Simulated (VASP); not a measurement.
TmI4:

```
Tm I
1.0
     6.07912    0.00000    0.00000
     0.00000    6.07912    0.00000
     0.00000    0.00000    6.07912
Tm I
1 4
Direct
  0.00000 0.00000 0.00000
  0.25000 0.25000 0.25000
  0.75000 0.75000 0.25000
  0.25000 0.75000 0.75000
  0.75000 0.25000 0.75000
```

The cell was generated, and may not be a known phase.

- Program: VASP 6.6.1
- Task: relaxation of cell and atoms
- Functional: PBE
- Potentials or basis: VASP PAW PBE potentials, release 64 (Tm_3, I), 4f in core
- Cutoff: 500 eV
- k mesh: 3 × 3 × 3
- Occupations: gaussian, width 0.2 eV
- Spin: no spin polarisation

At the start: pressure 6.1 GPa; volume 44.93 Å³/atom.

Question: How do energy, volume and symmetry change on relaxing?

Answer: Over 3 steps the energy falls by 182.1 meV/atom and the volume is 52.66 Å³/atom (+17.2 %); space group P-43m (No. 215, to 0.1 Å) before and after.

Step by step:
```tsv
step	energy change (eV)	largest force (eV/Å)	pressure (GPa)	volume (Å³)
1	0.0000	2.1884	6.12	224.66
2	-0.7353	0.7029	-1.61	285.24
3	-0.9105	0.0393	0.01	263.28
```

Final structure:
```
Tm I
1.0
     6.40926    0.00000    0.00000
     0.00000    6.40926    0.00000
     0.00000    0.00000    6.40926
Tm I
1 4
Direct
  0.00000 0.00000 0.00000
  0.25684 0.25684 0.25684
  0.74316 0.74316 0.25684
  0.25684 0.74316 0.74316
  0.74316 0.25684 0.74316
```

Caveat: the volume moved by over 15 % at a fixed basis, so the end points are rough; an odd number of electrons without spin polarisation forces a metal; a magnetic or distorted state may lie lower; the run has no spin polarisation.

Time and hardware: the PBE cell relaxation behind this (5 atoms in its input) took 53 s of wall time on one MPI rank of AMD EPYC 9R45 (Zen 5). Command: `mpirun -np 1 vasp_std > vasp.out`. The host was shared, so the time is rough.
